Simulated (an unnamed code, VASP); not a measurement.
# Si3Se2 in VASP and in the unnamed code

```
Si Se
1.0
     3.77500    0.00000    0.00000
     0.00000    3.77500    0.00000
     0.00000    0.00000    9.61940
Si Se
3 2
Cartesian
  0.0000 1.8875 1.3697
  1.8875 0.0000 8.2497
  0.0000 0.0000 0.0000
  1.8875 1.8875 2.7935
  1.8875 1.8875 6.8259
```

Alike in both runs: task relaxation of cell and atoms; functional PBE; k mesh 8 × 8 × 4; occupations gaussian, width 0.1 eV; no spin polarisation.

```csv
,VASP,unnamed code
version,VASP 6.6.1,unnamed code
potentials or method,"VASP PAW PBE potentials, release 64 (Si, Se)","scalar-relativistic, plane waves, PAW"
plane-wave cutoff (eV),600,420
valence electrons in the cell,24,44
```

```csv
,VASP,unnamed code,unnamed code less VASP
"gap on the k mesh at the Fermi level, each at its own relaxed structure (eV)",none,none,-
relaxed volume (Å³/atom),27.31,27.75,+0.442
relaxed length of the cell vector where the two differ most in proportion (Å),9.726,9.883,+0.1576
```

A gap of «none» marks a metal or a gap that the smearing closes. VASP's potentials hold 24 valence electrons a cell and the unnamed code's 44, so a difference there can come from the potentials and not from the codes.

Run times:

|  | VASP | unnamed code |
| --- | --- | --- |
| wall time | not given | 225 s |
| run on | 1 core | 1 thread |
| processor | Intel Xeon 6975P-C (Granite Rapids) | Intel Xeon at 2.5 GHz (Skylake/Cascade Lake) |
| launch command | `mpirun -np 1 vasp_std > vasp.out` | `dft run input.yaml --threads 1 --pin off --max-ram 2560MiB --backend cpu --events-out ev --progress --plain --runs-dir out` |

Each run was timed once on a host shared with other jobs, which can slow it. The unnamed code's time covers its whole relaxation, of 8 steps. The unnamed code was a development build.
